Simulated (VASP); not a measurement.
# Zn (P6_3/mmc) in VASP: notebook

Zn is run at these levels: revPBE, LDA; tasks: single point.

Program: VASP 6.6.1. These are calculated values, not measurements. Logs are shortened: lines on timing, memory, paths and dates and some standing lists are left out, and cuts for length are marked.

## 1. The cell of the first run

It takes space group P6_3/mmc (No. 194, hexagonal). The conventional cell has a = 2.585 Å, b = 2.585 Å, c = 5.095 Å, α = 90.00°, β = 90.00°, γ = 120.00°. Within 3.4 Å of Zn (site symmetry -6m2) lie 12 Zn at 2.58 to 2.95 Å.

## 2. Single point, revPBE

The input, INCAR:

```
SYSTEM = Zn
PREC = Accurate
ENCUT = 500
EDIFF = 1E-6
ISMEAR = 0
SIGMA = 0.15
LREAL = .FALSE.
LASPH = .TRUE.
NELM = 120
ALGO = Normal
ISIF = 2
LWAVE = .FALSE.
LCHARG = .FALSE.
GGA = RE
NBANDS = 19
GGA_COMPAT = .FALSE.
```

The input, KPOINTS:

```
regular mesh
0
G
  21 21 10
  0 0 0
```

The input, POSCAR:

```
Zn
1.0
    2.5848541116      0.0000000000      0.0000000000
   -1.2924270558      2.2385493257      0.0000000000
    0.0000000000      0.0000000000      5.0951010000
Zn
2
Direct
    0.3333333333      0.6666666667      0.2500000000
    0.6666666667      0.3333333333      0.7500000000
```

Potentials or basis: VASP PAW PBE potentials, release 64 (Zn).

On the command line:

```
> cat potpaw_PBE.64/Zn/POTCAR > POTCAR
> mpirun -np 1 vasp_std > vasp.out
```

OUTCAR:

```text
SYSTEM = Zn
   PREC = Accurate
   ENCUT = 500
   EDIFF = 1E-6
   ISMEAR = 0
   LREAL = .FALSE.
   LASPH = .TRUE.
   NELM = 120
   ISIF = 2
   GGA = RE

 ion  position               nearest neighbor table
   1  0.333  0.667  0.250-   2 2.95   2 2.95   2 2.95   2 2.95   2 2.95   2 2.95
   2  0.667  0.333  0.750-   1 2.95   1 2.95   1 2.95   1 2.95   1 2.95   1 2.95

  LATTYP: Found a hexagonal cell.
 ALAT       =     2.5848541116
 C/A-ratio  =     1.9711367760

  Lattice vectors:

 A1 = (   2.5848541116,   0.0000000000,   0.0000000000)
 A2 = (  -1.2924270558,   2.2385493257,   0.0000000000)
 A3 = (   0.0000000000,   0.0000000000,   5.0951010000)

Analysis of symmetry for initial positions (statically):
=====================================================================
 Subroutine PRICEL returns:
 Original cell was already a primitive cell.

 Routine SETGRP: Setting up the symmetry group for a
 hexagonal supercell.

 Subroutine GETGRP returns: Found 24 space group operations
 (whereof 12 operations were pure point group operations)
 out of a pool of 24 trial point group operations.

The static configuration has the point symmetry D_3d.
 The point group associated with its full space group is D_6h.

Analysis of symmetry for dynamics (positions and initial velocities):
=====================================================================
 Subroutine PRICEL returns:
 Original cell was already a primitive cell.

 Routine SETGRP: Setting up the symmetry group for a
 hexagonal supercell.

 Subroutine GETGRP returns: Found 24 space group operations
 (whereof 12 operations were pure point group operations)
 out of a pool of 24 trial point group operations.

The dynamic configuration has the point symmetry D_3d.
 The point group associated with its full space group is D_6h.

 Subroutine INISYM returns: Found 24 space group operations
 (whereof 12 operations are pure point group operations),
 and found     1 'primitive' translations

----------------------------------------------------------------------------------------

                                     Primitive cell

  volume of cell :      29.4819

  direct lattice vectors                    reciprocal lattice vectors
     2.584854112  0.000000000  0.000000000     0.386869029  0.223358938  0.000000000
    -1.292427056  2.238549326  0.000000000     0.000000000  0.446717876  0.000000000
     0.000000000  0.000000000  5.095101000     0.000000000  0.000000000  0.196266963

  length of vectors
     2.584854112  2.584854112  5.095101000     0.446717876  0.446717876  0.196266963

  position of ions in fractional coordinates (direct lattice)
     0.333333333  0.666666667  0.250000000
     0.666666667  0.333333333  0.750000000

  ion indices of the primitive-cell ions
   primitive index   ion index
                 1           1
                 2           2

----------------------------------------------------------------------------------------

 KPOINTS: regular mesh

Automatic generation of k-mesh.
 Grid dimensions read from file:
 generate k-points for:   21   21   10

 Generating k-lattice:

  Cartesian coordinates                     Fractional coordinates (reciprocal lattice)
     0.018422335  0.010636140  0.000000000     0.047619048  0.000000000  0.000000000
     0.000000000  0.021272280  0.000000000     0.000000000  0.047619048  0.000000000
     0.000000000  0.000000000  0.019626696     0.000000000  0.000000000  0.100000000

  Length of vectors
     0.021272280  0.021272280  0.019626696

  Shift w.r.t. Gamma in fractional coordinates (k-lattice)
     0.000000000  0.000000000  0.000000000

 Subroutine IBZKPT returns following result:
 ===========================================

 Found    288 irreducible k-points:

 Following reciprocal coordinates:
            Coordinates               Weight
  0.000000  0.000000  0.000000      1.000000
  0.047619  0.000000  0.000000      6.000000
  0.095238  0.000000  0.000000      6.000000
  0.142857  0.000000  0.000000      6.000000
  0.190476  0.000000  0.000000      6.000000
  0.238095  0.000000  0.000000      6.000000
[... 16 lines left out ...]
  0.142857  0.095238  0.000000     12.000000
  0.190476  0.095238  0.000000     12.000000
 [... further k-points ...]
   k-points           NKPTS =    288   k-points in BZ     NKDIM =    288   number of bands    NBANDS=     19
   number of dos      NEDOS =    301   number of ions     NIONS =      2
   total plane-waves  NPLWV =  16000
   dimension x,y,z NGX =    20 NGY =   20 NGZ =   40
   dimension x,y,z NGXF=    40 NGYF=   40 NGZF=   80
   ions per type =               2
   NGX,Y,Z   is equivalent  to a cutoff of  12.86, 12.86, 13.05 a.u.
   NGXF,Y,Z  is equivalent  to a cutoff of  25.73, 25.73, 26.10 a.u.
 SYSTEM =  Zn
   PREC   = accura    normal or accurate (medium, high low for compatibility)
   ISTART =      0    job   : 0-new  1-cont  2-samecut
   ICHARG =      2    charge: 1-file 2-atom 10-const
   ISPIN  =      1    spin polarized calculation?
   LNONCOLLINEAR =      F non collinear calculations
   LSORBIT =      F    spin-orbit coupling
   LASPH  =      T    aspherical Exc in radial PAW
   ENCUT  =  500.0 eV  36.75 Ry    6.06 a.u.   4.71  4.71  9.29*2*pi/ulx,y,z
   NELM   =    120;   NELMIN=  2; NELMDL= -5     # of ELM steps
   EDIFF  = 0.1E-05   stopping-criterion for ELM
   LREAL  =      F    real-space projection
   EDIFFG = 0.1E-04   stopping-criterion for IOM
   NSW    =      0    number of steps for IOM
   IBRION =     -1    ionic relax: 0-MD 1-quasi-New 2-CG
   NFREE  =      0    steps in history (QN), initial steepest desc. (CG)
   ISIF   =      2    stress and relaxation
   ISYM   =      2    0-nonsym 1-usesym 2-fastsym
   POTIM  = 0.5000    time-step for ionic-motion
   TEBEG  =    0.0;   TEEND  =   0.0 temperature during run
   PSTRESS=    0.0 pullay stress
   NELECT =      24.0000    total number of electrons
   NUPDOWN=      -1.0000    fix difference up-down
   EMIN   =  10.00;   EMAX   =-10.00  energy-range for DOS
   EFERMI =   0.00;   METHOD = LEGACY
   ISMEAR =     0;   SIGMA  =   0.15  broadening in eV -4-tet -1-fermi 0-gaus
   EFERMI_NEDOS =   21; number of points for ismear=-14 and -15
   IALGO  =     38    algorithm
   IMIX   =      4    mixing-type and parameters
     AMIX     =   0.40;   BMIX     =  1.00
     AMIX_MAG =   1.60;   BMIX_MAG =  1.00
  volume/ion in A,a.u.               =      14.74        99.48
  Fermi-wavevector in a.u.,A,eV,Ry     =   1.528598  2.888632 31.791552  2.336613
  Thomas-Fermi vector in A             =   2.636335
   LORBIT       =      0    0 simple, 1 ext, 2 COOP (PROOUT), +10 PAW based schemes
   GGA     = RE    functional components
   LHFCALC =     F    Hartree Fock is set to
   AEXX    =    0.0000 exact exchange contribution
   IVDW    =     0    specifies the selected vdW correction
   LEPSILON=     F    determine dielectric tensor
   LRPA    =     F    only Hartree local field effects (RPA)
 non-spin polarized calculation
 Gauss-broadening in eV      SIGMA  =   0.15
  energy-cutoff  :      500.00
  volume of cell :       29.48
 maximum number of plane-waves:       775
 NGX is ok and might be reduce to    20

 number of electron      23.9999998 magnetization

 Free energy of the ion-electron system (eV)
  ---------------------------------------------------
  ext. energy  EPLUGINS =         0.00000000
  ---------------------------------------------------
  free energy    TOTEN  =        -1.57451653 eV

  energy without entropy =       -1.57030727  energy(sigma->0) =       -1.57241190

 E-fermi :   3.3288     XC(G=0): -11.5982

 val. band max:        3.3242667202   @ k =   0.2857   0.1905   0.1000
 cond. band min:       3.3453997344   @ k =   0.3333   0.2857   0.4000
 fundamental gap:      0.0211330142
 Fermi energy:         3.3287516376

 k-point     1 :       0.0000    0.0000    0.0000
  band No.  band energies     occupation
      1      -7.2292      2.00000
      2      -5.4667      2.00000
      3      -4.6756      2.00000
      4      -4.3615      2.00000
      5      -4.3615      2.00000
      6      -4.3222      2.00000
[... 11 lines left out ...]
     18      23.6811      0.00000
     19      24.1178      0.00000

 k-point     2 :       0.0476    0.0000    0.0000
  band No.  band energies     occupation
      1      -7.1569      2.00000
      2      -5.4301      2.00000
      3      -4.6656      2.00000
      4      -4.3712      2.00000
      5      -4.3432      2.00000
      6      -4.3317      2.00000
[... 11 lines left out ...]
     18      22.9224      0.00000
     19      24.9192      0.00000

 k-point     3 :       0.0952    0.0000    0.0000
  band No.  band energies     occupation
      1      -6.9422      2.00000
      2      -5.3270      2.00000
      3      -4.6381      2.00000
      4      -4.3968      2.00000
      5      -4.3553      2.00000
      6      -4.2896      2.00000
[... 11 lines left out ...]
     18      22.1570      0.00000
     19      23.9595      0.00000

 k-point     4 :       0.1429    0.0000    0.0000
  band No.  band energies     occupation
      1      -6.5925      2.00000
      2      -5.1799      2.00000
      3      -4.6031      2.00000
      4      -4.4299      2.00000
      5      -4.3705      2.00000
      6      -4.2044      2.00000
[... 407 lines left out ...]
     18      21.4389      0.00000
     19      22.4584      0.00000

 k-point    23 :       0.1429    0.0952    0.0000
  band No.  band energies     occupation
      1      -5.9309      2.00000
      2      -4.9495      2.00000
      3      -4.5869      2.00000
      4      -4.4732      2.00000
      5      -4.4069      2.00000
      6      -4.3333      2.00000
[... 11 lines left out ...]
     18      20.0156      0.00000
     19      20.4638      0.00000

 k-point    24 :       0.1905    0.0952    0.0000
  band No.  band energies     occupation
      1      -5.4303      2.00000
      2      -4.8682      2.00000
      3      -4.5501      2.00000
      4      -4.4883      2.00000
      5      -4.4783      2.00000
      6      -4.3159      2.00000
[... 11 lines left out ...]
     18      18.8572      0.00000
     19      19.3590      0.00000

 [... further k-points ...]

------------------------ aborting loop because EDIFF is reached ----------------------------------------

  FORCE on cell =-STRESS in cart. coord.  units (eV):
  Direction    XX          YY          ZZ          XY          YZ          ZX
  --------------------------------------------------------------------------------------
  -------------------------------------------------------------------------------------
  Total        1.5897298      1.5897298      0.5440395     -0.0000000     -0.0000000      0.0000000
  in kB       86.3929691     86.3929691     29.5655176     -0.0000000     -0.0000000      0.0000000
  external PRESSURE =      67.4504852 kB  Pullay stress =       0.0000000 kB

 VOLUME and BASIS-vectors are now :
 -----------------------------------------------------------------------------
  energy-cutoff  :      500.00
  volume of cell :       29.48
      direct lattice vectors                 reciprocal lattice vectors
     2.584854112  0.000000000  0.000000000     0.386869029  0.223358938  0.000000000
    -1.292427056  2.238549326  0.000000000     0.000000000  0.446717876  0.000000000
     0.000000000  0.000000000  5.095101000     0.000000000  0.000000000  0.196266963

 POSITION                                       TOTAL-FORCE (eV/Angst)
 -----------------------------------------------------------------------------------
     -0.00000      1.49237      1.27378         0.000000     -0.000000      0.000000
      1.29243      0.74618      3.82133        -0.000000      0.000000      0.000000
 -----------------------------------------------------------------------------------
    total drift:                                0.000000     -0.000000      0.000000

  FREE ENERGIE OF THE ION-ELECTRON SYSTEM (eV)
  ---------------------------------------------------
  free  energy   TOTEN  =        -1.5745165349 eV

  energy  without entropy=       -1.5703072664  energy(sigma->0) =       -1.57241190
```

Run time: 1.7 min. Hardware: 1 thread of Intel Xeon (Emerald Rapids), shared host; peak memory 0.24 GiB.

What came out:

```
Free energy            : -1.5745 eV
Pressure               : 6.7 GPa
Band gap on the k mesh : zero (bands 12 and 13 overlap by 5.44 eV)
```

Levels at points of the mesh, in eV from the Fermi level:
| k point | band 9 | band 10 | band 11 | band 12 | band 13 | band 14 | band 15 | band 16 |
| --- | --- | --- | --- | --- | --- | --- | --- | --- |
| (0.00, 0.00, 0.00) | -7.21 | -7.05 | -7.05 | -3.94 | -3.55 | 12.07 | 15.99 | 19.31 |
| (0.00, 0.00, 0.50) | -7.12 | -7.12 | -7.12 | -7.12 | 3.70 | 3.70 | 20.52 | 20.52 |

Caveat: the stress differs along the axes, from 3 to 9 GPa; the PAW data sets were made with another functional, which shifts forces and pressure a little.

## 3. Single point, LDA

This run uses another cell than the first one, of 15.65 Å³/atom.

The input, INCAR:

```
SYSTEM = Zn
PREC = Accurate
ENCUT = 500
EDIFF = 1E-6
ISMEAR = 0
SIGMA = 0.15
LREAL = .False.
LASPH = .True.
NELM = 120
ALGO = Normal
ISIF = 2
LWAVE = .False.
LCHARG = .False.
GGA = CA
NBANDS = 19
GGA_COMPAT = .False.
```

The input, KPOINTS:

```
regular mesh
0
Gamma
  21 21 10
  0 0 0
```

The input, POSCAR:

```
Zn
1.0
    2.7447419948      0.0000000000      0.0000000000
   -1.3723709974      2.3770162943      0.0000000000
    0.0000000000      0.0000000000      4.7982990000
Zn
2
Direct
    0.3333333333      0.6666666667      0.2500000000
    0.6666666667      0.3333333333      0.7500000000
```

Potentials or basis: VASP PAW LDA potentials, release 64 (Zn).

On the command line:

```
> cat potpaw_LDA.64/Zn/POTCAR > POTCAR
> mpirun -np 1 vasp_std > vasp.out
```

OUTCAR:

```text
SYSTEM = Zn
   PREC = Accurate
   ENCUT = 500
   EDIFF = 1E-6
   ISMEAR = 0
   LREAL = .False.
   LASPH = .True.
   NELM = 120
   ISIF = 2
   GGA = CA

 ion  position               nearest neighbor table
   1  0.333  0.667  0.250-   2 2.88   2 2.88   2 2.88   2 2.88   2 2.88   2 2.88
   2  0.667  0.333  0.750-   1 2.88   1 2.88   1 2.88   1 2.88   1 2.88   1 2.88

  LATTYP: Found a hexagonal cell.
 ALAT       =     2.7447419948
 C/A-ratio  =     1.7481785206

  Lattice vectors:

 A1 = (   2.7447419948,   0.0000000000,   0.0000000000)
 A2 = (  -1.3723709974,   2.3770162943,   0.0000000000)
 A3 = (   0.0000000000,   0.0000000000,   4.7982990000)

Analysis of symmetry for initial positions (statically):
=====================================================================
 Subroutine PRICEL returns:
 Original cell was already a primitive cell.

 Routine SETGRP: Setting up the symmetry group for a
 hexagonal supercell.

 Subroutine GETGRP returns: Found 24 space group operations
 (whereof 12 operations were pure point group operations)
 out of a pool of 24 trial point group operations.

The static configuration has the point symmetry D_3d.
 The point group associated with its full space group is D_6h.

Analysis of symmetry for dynamics (positions and initial velocities):
=====================================================================
 Subroutine PRICEL returns:
 Original cell was already a primitive cell.

 Routine SETGRP: Setting up the symmetry group for a
 hexagonal supercell.

 Subroutine GETGRP returns: Found 24 space group operations
 (whereof 12 operations were pure point group operations)
 out of a pool of 24 trial point group operations.

The dynamic configuration has the point symmetry D_3d.
 The point group associated with its full space group is D_6h.

 Subroutine INISYM returns: Found 24 space group operations
 (whereof 12 operations are pure point group operations),
 and found     1 'primitive' translations

[... 111 lines left out ...]
   IALGO  =     38    algorithm
   IMIX   =      4    mixing-type and parameters
     AMIX     =   0.40;   BMIX     =  1.00
     AMIX_MAG =   1.60;   BMIX_MAG =  1.00
  volume/ion in A,a.u.               =      15.65       105.63
  Fermi-wavevector in a.u.,A,eV,Ry     =   1.498321  2.831416 30.544621  2.244966
  Thomas-Fermi vector in A             =   2.610095
   LORBIT       =      0    0 simple, 1 ext, 2 COOP (PROOUT), +10 PAW based schemes
   GGA     = CA    functional components
   LHFCALC =     F    Hartree Fock is set to
   AEXX    =    0.0000 exact exchange contribution
   IVDW    =     0    specifies the selected vdW correction
   LEPSILON=     F    determine dielectric tensor
   LRPA    =     F    only Hartree local field effects (RPA)
 non-spin polarized calculation
 Gauss-broadening in eV      SIGMA  =   0.15
  energy-cutoff  :      500.00
  volume of cell :       31.31
 maximum number of plane-waves:       825
 NGX is ok and might be reduce to    20

 number of electron      24.0000018 magnetization

 Free energy of the ion-electron system (eV)
  ---------------------------------------------------
  ext. energy  EPLUGINS =         0.00000000
  ---------------------------------------------------
  free energy    TOTEN  =        -3.58547977 eV

  energy without entropy =       -3.57896517  energy(sigma->0) =       -3.58222247

 E-fermi :   2.7289     XC(G=0): -11.7439

 val. band max:        2.7260354377   @ k =   0.4762   0.0000   0.5000
 cond. band min:       2.7325813876   @ k =   0.3333   0.1905   0.2000
 fundamental gap:      0.0065459499
 Fermi energy:         2.7288696004

 k-point     1 :       0.0000    0.0000    0.0000
  band No.  band energies     occupation
      1      -7.4893      2.00000
      2      -5.7570      2.00000
      3      -5.1222      2.00000
      4      -4.9799      2.00000
      5      -4.9799      2.00000
      6      -4.9184      2.00000
[... 505 lines left out ...]
      6      -4.8816      2.00000
[... 11 lines left out ...]
     18      17.6270      0.00000
     19      18.7520      0.00000

 [... further k-points ...]

------------------------ aborting loop because EDIFF is reached ----------------------------------------

  FORCE on cell =-STRESS in cart. coord.  units (eV):
  Direction    XX          YY          ZZ          XY          YZ          ZX
  --------------------------------------------------------------------------------------
  -------------------------------------------------------------------------------------
  Total       -2.2047188     -2.2047188     -1.6326961     -0.0000000      0.0000000      0.0000000
  in kB     -112.8347287   -112.8347287    -83.5593289     -0.0000000      0.0000000      0.0000000
  external PRESSURE =    -103.0762621 kB  Pullay stress =       0.0000000 kB

 VOLUME and BASIS-vectors are now :
 -----------------------------------------------------------------------------
  energy-cutoff  :      500.00
  volume of cell :       31.31
      direct lattice vectors                 reciprocal lattice vectors
     2.744741995  0.000000000  0.000000000     0.364332969  0.210347738  0.000000000
    -1.372370997  2.377016294  0.000000000     0.000000000  0.420695475  0.000000000
     0.000000000  0.000000000  4.798299000     0.000000000  0.000000000  0.208407188

 POSITION                                       TOTAL-FORCE (eV/Angst)
 -----------------------------------------------------------------------------------
     -0.00000      1.58468      1.19957         0.000000     -0.000000      0.000000
      1.37237      0.79234      3.59872        -0.000000      0.000000      0.000000
 -----------------------------------------------------------------------------------
    total drift:                                0.000000     -0.000000      0.000000

  FREE ENERGIE OF THE ION-ELECTRON SYSTEM (eV)
  ---------------------------------------------------
  free  energy   TOTEN  =        -3.5854797698 eV

  energy  without entropy=       -3.5789651670  energy(sigma->0) =       -3.58222247
```

stdout:

```text
POSCAR found type information on POSCAR Zn
 POSCAR found :  1 types and       2 ions
 scaLAPACK will be used
 LDA part: xc-table for (Slater(with rela. corr.)+CA(PZ))
 , standard interpolation
 POSCAR, INCAR and KPOINTS ok, starting setup
 FFT: planning ... GRIDC
 FFT: planning ... GRID_SOFT
 FFT: planning ... GRID
 WAVECAR not read
 entering main loop
```

It took 93 s on 1 thread of Intel Xeon (Emerald Rapids), shared host; peak memory 0.23 GiB.

What came out:

```
Free energy            : -3.5855 eV
Pressure               : -10.3 GPa
Band gap on the k mesh : zero (bands 12 and 13 overlap by 3.70 eV)
```

Stress tensor (GPa, compression positive):
```
-11.28   0.00   0.00
  0.00 -11.28   0.00
  0.00   0.00  -8.36
```

Caveat: the cell stands under tension.

The gap in the log of VASP goes by the Fermi energy; the results here count the filled bands.